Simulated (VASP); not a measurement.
Runs of VASP 6.6.1 on CaF2. The structure is that of space group P4/mmm (No. 123), or close to it. The cells are those of the table. 

| level | potentials or basis | cell | gap on the mesh (eV) | pressure (GPa) |
| --- | --- | --- | --- | --- |
| PBEsol | VASP PAW PBE potentials, release 64 (Ca_sv, F) | a = 3.673, b = 3.673, c = 2.961 Å, 3 atoms | 5.08 | (a) |
| PBEsol | VASP PAW PBE potentials, release 64 (Ca_sv, F) | a = 3.799, b = 3.799, c = 3.063 Å, 3 atoms | 5.09 | -6.1 |
| LDA | VASP PAW LDA potentials, release 64 (Ca_sv, F) | a = 3.724, b = 3.724, c = 3.003 Å, 3 atoms | 4.94 | -6.7 |
| LDA | VASP PAW LDA potentials, release 64 (Ca_sv, F) | a = 3.699, b = 3.699, c = 2.982 Å, 3 atoms | 4.93 | -5.2 |
| RPBE | VASP PAW PBE potentials, release 64 (Ca_sv, F) | a = 3.817, b = 3.817, c = 3.071 Å, 3 atoms | 5.34 | 0.0 |
| LDA | VASP PAW LDA potentials, release 64 (Ca_sv, F) | a = 3.673, b = 3.673, c = 2.961 Å, 3 atoms | 4.93 | -3.5 |
| LDA | VASP PAW LDA potentials, release 64 (Ca_sv, F) | a = 3.799, b = 3.799, c = 3.063 Å, 3 atoms | 4.94 | -10.1 |
| revPBE | VASP PAW PBE potentials, release 64 (Ca_sv, F) | a = 3.750, b = 3.750, c = 3.023 Å, 3 atoms | 5.34 | 2.9 |
| PBEsol | VASP PAW PBE potentials, release 64 (Ca_sv, F) | a = 3.823, b = 3.823, c = 3.082 Å, 3 atoms | 5.08 | -7.1 |
| PBEsol | VASP PAW PBE potentials, release 64 (Ca_sv, F) | a = 3.774, b = 3.774, c = 3.043 Å, 3 atoms | 5.09 | (b) |
| LDA | VASP PAW LDA potentials, release 64 (Ca_sv, F) | a = 3.823, b = 3.823, c = 3.082 Å, 3 atoms | 4.93 | -11.0 |
| RPBE | VASP PAW PBE potentials, release 64 (Ca_sv, F) | a = 3.750, b = 3.750, c = 3.023 Å, 3 atoms | 5.37 | (c) |

Alike in all rows: task single point; no spin polarisation; k mesh 7 × 7 × 9; cutoff (eV) 600; smearing fermi-dirac 0.05 eV.

Q: Fill in the values left out.

A: (a) 1.1; (b) -5.0; (c) 3.8.

Caveats: the PAW data sets were made with another functional, which shifts forces and pressure a little (some runs).

A k mesh can miss the band edges.

Wall time of the runs with 3 atoms in the input: LDA single point (5 runs), 19 to 23 s each; PBEsol single point (4 runs), 22 to 26 s each; revPBE single point, 58 s; RPBE single point (2 runs), 49 to 70 s each. They ran on one MPI rank of AMD EPYC 9R45 (Zen 5) or Intel Xeon 8259CL. Launch command: `mpirun -np 1 vasp_std > vasp.out`. Each time covers all that its run computed. The hosts were shared with other jobs.
